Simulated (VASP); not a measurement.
# KCl (Immm) in VASP: further runs

KCl is run at these levels: PBE, r2SCAN; tasks: single point.

Program: VASP 6.6.1. These are calculated values, not measurements. Logs are shortened: lines on timing, memory, paths and dates and some standing lists are left out, and cuts for length are marked.

## Step 1: The cell of the first run

It takes space group Immm (No. 71, orthorhombic). The conventional cell has a = 4.395 Å, b = 4.500 Å, c = 6.290 Å, α = 90.00°, β = 90.00°, γ = 90.00°. K (site symmetry mmm) has 6 Cl at 3.14 to 3.15 Å within 4.1 Å. Within 4.1 Å of Cl (site symmetry mmm) lie 6 K at 3.14 to 3.15 Å.

## Step 2: Single point, PBE (shear xy strain +2.3%)

Contents of INCAR:

```
  PREC = Accurate
  ENCUT = 520
  EDIFF = 1E-7
  ISMEAR = -1
  SIGMA = 0.02
  LREAL = False
  LASPH = True
  NELM = 80
  ALGO = Normal
  ISIF = 2
  LWAVE = False
  LCHARG = False
  GGA = PE
  NBANDS = 15
```

Contents of KPOINTS:

```
regular mesh
0
Gamma
  8 8 8
```

Contents of POSCAR:

```
KCl
1.0
    0.0367947244      3.1448482400      3.1448482400
    3.1448482400      0.0367947244      3.1448482400
    3.1816429644      3.1816429644      0.0000000000
K Cl
1 1
Direct
    0.0000000000      0.0000000000      0.0000000000
    0.5000000000      0.5000000000      0.5000000000
```

Potentials or basis: VASP PAW PBE potentials, release 64 (K_sv, Cl).

Run with:

```console
$ cat potpaw_PBE.64/K_sv/POTCAR potpaw_PBE.64/Cl/POTCAR > POTCAR
$ mpirun -np 1 vasp_std > vasp.out
```

OUTCAR:

```text
PREC = Accurate
   ENCUT = 520
   EDIFF = 1E-7
   ISMEAR = -1
   LREAL = False
   LASPH = True
   NELM = 80
   ISIF = 2
   GGA = PE

 ion  position               nearest neighbor table
   1  0.000  0.000  0.000-   2 3.14   2 3.14   2 3.15   2 3.15   2 3.15   2 3.15
   2  0.500  0.500  0.500-   1 3.14   1 3.14   1 3.15   1 3.15   1 3.15   1 3.15

  LATTYP: Found a body centered orthorhombic cell.
 ALAT       =     4.3954514343
 B/A-ratio  =     1.0236770211
 C/A-ratio  =     1.4309557446

  Lattice vectors:

 A1 = (   3.1448482400,   0.0367947244,  -3.1448482400)
 A2 = (  -3.1448482400,  -0.0367947244,  -3.1448482400)
 A3 = (   0.0367947244,   3.1448482400,   3.1448482400)

Analysis of symmetry for initial positions (statically):
=====================================================================
 Subroutine PRICEL returns:
 Original cell was already a primitive cell.

 Routine SETGRP: Setting up the symmetry group for a
 body centered orthorhombic supercell.

 Subroutine GETGRP returns: Found  8 space group operations
 (whereof  8 operations were pure point group operations)
 out of a pool of  8 trial point group operations.

The static configuration has the point symmetry D_2h.

Analysis of symmetry for dynamics (positions and initial velocities):
=====================================================================
 Subroutine PRICEL returns:
 Original cell was already a primitive cell.

 Routine SETGRP: Setting up the symmetry group for a
 body centered orthorhombic supercell.

 Subroutine GETGRP returns: Found  8 space group operations
 (whereof  8 operations were pure point group operations)
 out of a pool of  8 trial point group operations.

The dynamic configuration has the point symmetry D_2h.

 Subroutine INISYM returns: Found  8 space group operations
 (whereof  8 operations are pure point group operations),
 and found     1 'primitive' translations

----------------------------------------------------------------------------------------

                                     Primitive cell

  volume of cell :      62.1970

  direct lattice vectors                    reciprocal lattice vectors
     0.036794724  3.144848240  3.144848240    -0.160872391  0.160872391  0.158990184
     3.144848240  0.036794724  3.144848240     0.160872391 -0.160872391  0.158990184
     3.181642964  3.181642964  0.000000000     0.157151511  0.157151511 -0.158990184

  length of vectors
     4.447639234  4.447639234  4.499522631     0.277556716  0.277556716  0.273260084

  position of ions in fractional coordinates (direct lattice)
     0.000000000  0.000000000  0.000000000
     0.500000000  0.500000000  0.500000000

  ion indices of the primitive-cell ions
   primitive index   ion index
                 1           1
                 2           2

----------------------------------------------------------------------------------------

 KPOINTS: regular mesh

Automatic generation of k-mesh.
 Grid dimensions read from file:
 generate k-points for:    8    8    8

 Generating k-lattice:

  Cartesian coordinates                     Fractional coordinates (reciprocal lattice)
    -0.020109049  0.020109049  0.019873773     0.125000000 -0.000000000  0.000000000
     0.020109049 -0.020109049  0.019873773    -0.000000000  0.125000000  0.000000000
     0.019643939  0.019643939 -0.019873773     0.000000000  0.000000000  0.125000000

  Length of vectors
     0.034694590  0.034694590  0.034157511

  Shift w.r.t. Gamma in fractional coordinates (k-lattice)
     0.000000000  0.000000000  0.000000000

 Subroutine IBZKPT returns following result:
 ===========================================

 Found     95 irreducible k-points:

 Following reciprocal coordinates:
            Coordinates               Weight
  0.000000  0.000000  0.000000      1.000000
  0.125000 -0.000000  0.000000      4.000000
  0.250000 -0.000000  0.000000      4.000000
  0.375000  0.000000  0.000000      4.000000
  0.500000 -0.000000  0.000000      2.000000
  0.125000  0.125000  0.000000      2.000000
[... 16 lines left out ...]
  0.125000 -0.000000  0.125000      4.000000
  0.250000  0.000000  0.125000      8.000000
 [... further k-points ...]
   k-points           NKPTS =     95   k-points in BZ     NKDIM =     95   number of bands    NBANDS=     15
   number of dos      NEDOS =    301   number of ions     NIONS =      2
   total plane-waves  NPLWV =  46656
   dimension x,y,z NGX =    36 NGY =   36 NGZ =   36
   dimension x,y,z NGXF=    72 NGYF=   72 NGZF=   72
   ions per type =               1   1
   NGX,Y,Z   is equivalent  to a cutoff of  13.46, 13.46, 13.30 a.u.
   NGXF,Y,Z  is equivalent  to a cutoff of  26.91, 26.91, 26.60 a.u.
 SYSTEM =  unknown system
   PREC   = accura    normal or accurate (medium, high low for compatibility)
   ISTART =      0    job   : 0-new  1-cont  2-samecut
   ICHARG =      2    charge: 1-file 2-atom 10-const
   ISPIN  =      1    spin polarized calculation?
   LNONCOLLINEAR =      F non collinear calculations
   LSORBIT =      F    spin-orbit coupling
   LASPH  =      T    aspherical Exc in radial PAW
   ENCUT  =  520.0 eV  38.22 Ry    6.18 a.u.   8.27  8.27  8.37*2*pi/ulx,y,z
   NELM   =     80;   NELMIN=  2; NELMDL= -5     # of ELM steps
   EDIFF  = 0.1E-06   stopping-criterion for ELM
   LREAL  =      F    real-space projection
   EDIFFG = 0.1E-05   stopping-criterion for IOM
   NSW    =      0    number of steps for IOM
   IBRION =     -1    ionic relax: 0-MD 1-quasi-New 2-CG
   NFREE  =      0    steps in history (QN), initial steepest desc. (CG)
   ISIF   =      2    stress and relaxation
   ISYM   =      2    0-nonsym 1-usesym 2-fastsym
   POTIM  = 0.5000    time-step for ionic-motion
   TEBEG  =    0.0;   TEEND  =   0.0 temperature during run
   PSTRESS=    0.0 pullay stress
   NELECT =      16.0000    total number of electrons
   NUPDOWN=      -1.0000    fix difference up-down
   EMIN   =  10.00;   EMAX   =-10.00  energy-range for DOS
   EFERMI =   0.00;   METHOD = LEGACY
   ISMEAR =    -1;   SIGMA  =   0.02  broadening in eV -4-tet -1-fermi 0-gaus
   EFERMI_NEDOS =   21; number of points for ismear=-14 and -15
   IALGO  =     38    algorithm
   IMIX   =      4    mixing-type and parameters
     AMIX     =   0.40;   BMIX     =  1.00
     AMIX_MAG =   1.60;   BMIX_MAG =  1.00
  volume/ion in A,a.u.               =      31.10       209.86
  Fermi-wavevector in a.u.,A,eV,Ry     =   1.041178  1.967541 14.749416  1.084051
  Thomas-Fermi vector in A             =   2.175787
   LORBIT       =      0    0 simple, 1 ext, 2 COOP (PROOUT), +10 PAW based schemes
   GGA     = PE    functional components
   LHFCALC =     F    Hartree Fock is set to
   AEXX    =    0.0000 exact exchange contribution
   IVDW    =     0    specifies the selected vdW correction
   LEPSILON=     F    determine dielectric tensor
   LRPA    =     F    only Hartree local field effects (RPA)
 non-spin polarized calculation
  energy-cutoff  :      520.00
  volume of cell :       62.20
 maximum number of plane-waves:      1697
 NGX is ok and might be reduce to    36

 number of electron      16.0000001 magnetization

 Free energy of the ion-electron system (eV)
  ---------------------------------------------------
  ext. energy  EPLUGINS =         0.00000000
  ---------------------------------------------------
  free energy    TOTEN  =        -6.80266310 eV

  energy without entropy =       -6.80266310  energy(sigma->0) =       -6.80266310

 E-fermi :  -1.3125     XC(G=0):  -7.5461

 val. band max:       -1.8116472441   @ k =   0.0000   0.0000   0.0000
 cond. band min:       3.3564865132   @ k =   0.0000   0.0000   0.0000
 fundamental gap:      5.1681337573
 Fermi energy:        -1.3125446950

 k-point     1 :       0.0000    0.0000    0.0000
  band No.  band energies     occupation
      1     -29.0304      2.00000
      2     -13.9541      2.00000
      3     -12.4919      2.00000
      4     -12.4912      2.00000
      5     -12.4904      2.00000
      6      -1.8557      2.00000
      7      -1.8350      2.00000
      8      -1.8116      2.00000
      9       3.3565      0.00000
     10       6.4511      0.00000
     11       6.5473      0.00000
     12       6.6438      0.00000
     13       7.4246      0.00000
     14       7.4275      0.00000
     15      11.1545      0.00000

 k-point     2 :       0.1250   -0.0000    0.0000
  band No.  band energies     occupation
      1     -29.0288      2.00000
      2     -13.9839      2.00000
      3     -12.4932      2.00000
      4     -12.4916      2.00000
      5     -12.4542      2.00000
      6      -2.0129      2.00000
      7      -1.9081      2.00000
      8      -1.8790      2.00000
      9       3.7356      0.00000
     10       6.4739      0.00000
     11       6.6507      0.00000
     12       6.7821      0.00000
     13       7.6374      0.00000
     14       7.6407      0.00000
     15      11.7586      0.00000

 k-point     3 :       0.2500   -0.0000    0.0000
  band No.  band energies     occupation
      1     -29.0248      2.00000
      2     -14.0504      2.00000
      3     -12.4975      2.00000
      4     -12.4947      2.00000
      5     -12.3688      2.00000
      6      -2.4148      2.00000
      7      -2.0299      2.00000
      8      -2.0006      2.00000
      9       4.6261      0.00000
     10       6.3623      0.00000
     11       7.2180      0.00000
     12       7.3463      0.00000
     13       8.2150      0.00000
     14       8.2350      0.00000
     15      11.8318      0.00000
[... 343 lines left out ...]
 k-point    23 :       0.1250   -0.0000    0.1250
  band No.  band energies     occupation
      1     -29.0284      2.00000
      2     -13.9870      2.00000
      3     -12.4994      2.00000
      4     -12.4993      2.00000
      5     -12.4392      2.00000
      6      -2.1036      2.00000
      7      -1.8772      2.00000
      8      -1.8749      2.00000
      9       3.8264      0.00000
     10       6.1279      0.00000
     11       6.9491      0.00000
     12       6.9546      0.00000
     13       7.5469      0.00000
     14       7.8526      0.00000
     15      11.9112      0.00000

 k-point    24 :       0.2500    0.0000    0.1250
  band No.  band energies     occupation
      1     -29.0252      2.00000
      2     -14.0231      2.00000
      3     -12.5071      2.00000
      4     -12.5013      2.00000
      5     -12.3947      2.00000
      6      -2.3696      2.00000
      7      -1.9887      2.00000
      8      -1.9542      2.00000
      9       4.5063      0.00000
     10       5.9213      0.00000
     11       7.3768      0.00000
     12       7.5152      0.00000
     13       7.8712      0.00000
     14       8.3772      0.00000
     15      11.9714      0.00000

 [... further k-points ...]

------------------------ aborting loop because EDIFF is reached ----------------------------------------

  FORCE on cell =-STRESS in cart. coord.  units (eV):
  Direction    XX          YY          ZZ          XY          YZ          ZX
  --------------------------------------------------------------------------------------
  -------------------------------------------------------------------------------------
  Total        0.3143837      0.3143837      0.3127646     -0.0571896      0.0000000      0.0000000
  in kB        8.0984323      8.0984323      8.0567246     -1.4731873      0.0000000      0.0000000
  external PRESSURE =       8.0845297 kB  Pullay stress =       0.0000000 kB

 VOLUME and BASIS-vectors are now :
 -----------------------------------------------------------------------------
  energy-cutoff  :      520.00
  volume of cell :       62.20
      direct lattice vectors                 reciprocal lattice vectors
     0.036794724  3.144848240  3.144848240    -0.160872391  0.160872391  0.158990184
     3.144848240  0.036794724  3.144848240     0.160872391 -0.160872391  0.158990184
     3.181642964  3.181642964  0.000000000     0.157151511  0.157151511 -0.158990184

 POSITION                                       TOTAL-FORCE (eV/Angst)
 -----------------------------------------------------------------------------------
      0.00000      0.00000      0.00000        -0.000000      0.000000      0.000000
      3.18164      3.18164      3.14485         0.000000      0.000000      0.000000
 -----------------------------------------------------------------------------------
    total drift:                                0.000000      0.000000      0.000000

  FREE ENERGIE OF THE ION-ELECTRON SYSTEM (eV)
  ---------------------------------------------------
  free  energy   TOTEN  =        -6.8026631023 eV

  energy  without entropy=       -6.8026631023  energy(sigma->0) =       -6.80266310
```

It took 53 s on 1 thread of Intel Xeon Platinum 8559C (Emerald Rapids), shared host; peak memory 0.25 GiB.

What came out:

* Free energy: -6.8027 eV
* Pressure: 0.8 GPa
* Band gap on the k mesh: 5.17 eV

Levels at points of the mesh, in eV from the valence-band top:
```tsv
k point	band 5	band 6	band 7	band 8	band 9	band 10	band 11	band 12
(0.00, 0.00, 0.00)	-10.68	-0.04	-0.02	0.00	5.17	8.26	8.36	8.46
(0.50, 0.00, 0.00)	-10.45	-1.08	-0.38	-0.35	7.57	8.62	10.47	10.60
(0.50, 0.50, 0.00)	-10.73	-0.68	-0.28	-0.22	6.51	8.33	10.06	10.22
(0.00, 0.00, 0.50)	-10.43	-1.08	-0.35	-0.31	7.58	8.54	10.43	10.55
(0.50, 0.00, 0.50)	-10.73	-0.68	-0.25	-0.25	6.51	8.33	10.06	10.21
```

Caveat: the cell differs from its parent crystal (shear xy strain +2.3%). A k mesh can miss the band edges.

## Step 3: Single point, r2SCAN (shear xy strain +2.3%)

POSCAR is that of step 2.

Contents of INCAR.step1:

```
SYSTEM = KCl
PREC = Accurate ; ENCUT = 520
ISMEAR = 0 ; SIGMA = 0.01
LREAL = .FALSE. ; LASPH = .TRUE.
NELM = 60 ; NBANDS = 15
GGA = PE ; ALGO = Normal
EDIFF = 1E-4 ; LWAVE = .TRUE.
LCHARG = .FALSE.
```

Contents of INCAR.step2:

```
SYSTEM = KCl
PREC = Accurate ; ENCUT = 520
EDIFF = 1E-7 ; ISMEAR = 0
SIGMA = 0.01 ; LREAL = .FALSE.
LASPH = .TRUE. ; NELM = 60
ALGO = Normal ; ISIF = 2
LWAVE = .FALSE. ; LCHARG = .FALSE.
METAGGA = R2SCAN ; LMIXTAU = .TRUE.
NBANDS = 15 ; ISTART = 1
```

Contents of KPOINTS:

```
regular mesh
0
G
  8 8 8
  0 0 0
```

Potentials or basis: VASP PAW PBE potentials, release 64 (K_sv, Cl).

Run with:

```console
$ cat potpaw_PBE.64/K_sv/POTCAR potpaw_PBE.64/Cl/POTCAR > POTCAR
$ cp INCAR.step1 INCAR
$ mpirun -np 1 vasp_std > vasp.out
$ cp INCAR.step2 INCAR
$ mpirun -np 1 vasp_std > vasp.out
```

Wall time 3.6 min (1 thread of Intel Xeon Platinum 8559C (Emerald Rapids), shared host); peak memory 0.26 GiB.

Results (log left out):

```yaml
Free_energy: -16.5058 eV
Pressure: 0.0 GPa
Band_gap_on_the_k_mesh: 5.81 eV
```

Stress tensor (GPa, compression positive):
```
 0.00 -0.15  0.00
-0.15  0.00  0.00
 0.00  0.00  0.00
```

Levels at points of the mesh, in eV from the valence-band top:
```tsv
k point	band 4	band 5	band 6	band 7	band 8	band 9	band 10	band 11	band 12	band 13
(0.00, 0.00, 0.00)	-10.98	-10.98	-0.05	-0.02	0.00	5.81	8.91	9.01	9.11	10.06
(0.50, 0.00, 0.00)	-10.99	-10.77	-1.07	-0.38	-0.35	8.11	9.26	11.26	11.40	12.05
(0.50, 0.50, 0.00)	-11.04	-11.04	-0.69	-0.28	-0.22	7.01	9.20	10.68	11.09	11.54
(0.00, 0.00, 0.50)	-10.99	-10.75	-1.08	-0.34	-0.31	8.12	9.18	11.21	11.34	12.13
(0.50, 0.00, 0.50)	-11.04	-11.04	-0.69	-0.25	-0.25	7.01	9.20	10.68	11.09	11.53
```

Caveat: the cell differs from its parent crystal (shear xy strain +2.3%); the PAW data sets were made with another functional, which shifts forces and pressure a little. A k mesh can miss the band edges.
